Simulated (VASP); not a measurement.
Runs of VASP 6.6.1 on RbBr. The structure is that of space group Pm-3m (No. 221), or close to it. The cells are those of the table. 

| task | level | spin | cell | k mesh | cutoff (eV) | smearing | grid for exact exchange (PRECFOCK) | share of exact exchange | screening parameter | gap on the mesh (eV) | pressure (GPa) |
| --- | --- | --- | --- | --- | --- | --- | --- | --- | --- | --- | --- |
| single point | HSE06 | off | a = 4.128 Å, 2 atoms | 4 × 4 × 4 | 520 | gaussian 0.01 eV | Normal | 0.25 | 0.2079 1/Å | 5.26 | (b) |
| single point | r2SCAN0 | off | a = 4.128 Å, 2 atoms | 4 × 4 × 4 | 520 | gaussian 0.01 eV | Normal | 0.25 | - | (a) | -0.2 |
| relaxation of cell and atoms | r2SCAN | off | relaxed from a = 4.197 Å, 2 atoms | 6 × 6 × 6 | 600 | fermi-dirac 0.02 eV | - | - | - | 4.83 | 0.0 |
| single point | PBE | non-collinear, zero start, SOC | a = 4.128 Å, 2 atoms | 6 × 6 × 6 | 520 | gaussian 0.01 eV | - | - | - | - | 0.8 |
| dielectric tensor | PBE | off | a = 4.128 Å, 2 atoms | 6 × 6 × 6 | 520 | gaussian 0.01 eV | - | - | - | 4.08 | - |

Alike in all rows: potentials or basis VASP PAW PBE potentials, release 64 (Rb_sv, Br).

Question: Estimate the missing entries.

Answer: (a) 6.40; (b) 0.4.

Caveats: the structure was generated, so it needn't be the stable form of RbBr; the PAW data sets were made with another functional, which shifts forces and pressure a little (at least some runs).

A k mesh can miss the band edges, and rows without SOC leave out spin-orbit coupling on Br, Rb.

Time and hardware: 5 timed runs behind this (inputs of 2 atoms) needed 28 s to 3.4 min of wall time each (median 1.8 min), on one MPI rank of Intel Xeon 6975P-C (Granite Rapids). Of these: PBE single point with spin-orbit coupling, 28 s; r2SCAN cell relaxation, 1.8 min; HSE06 single point, 2.6 min; r2SCAN0 single point, 3.4 min. Launch command of the longest: `mpirun -np 1 vasp_std > vasp.out`. This isn't a like-for-like benchmark. The hosts were shared with other jobs.
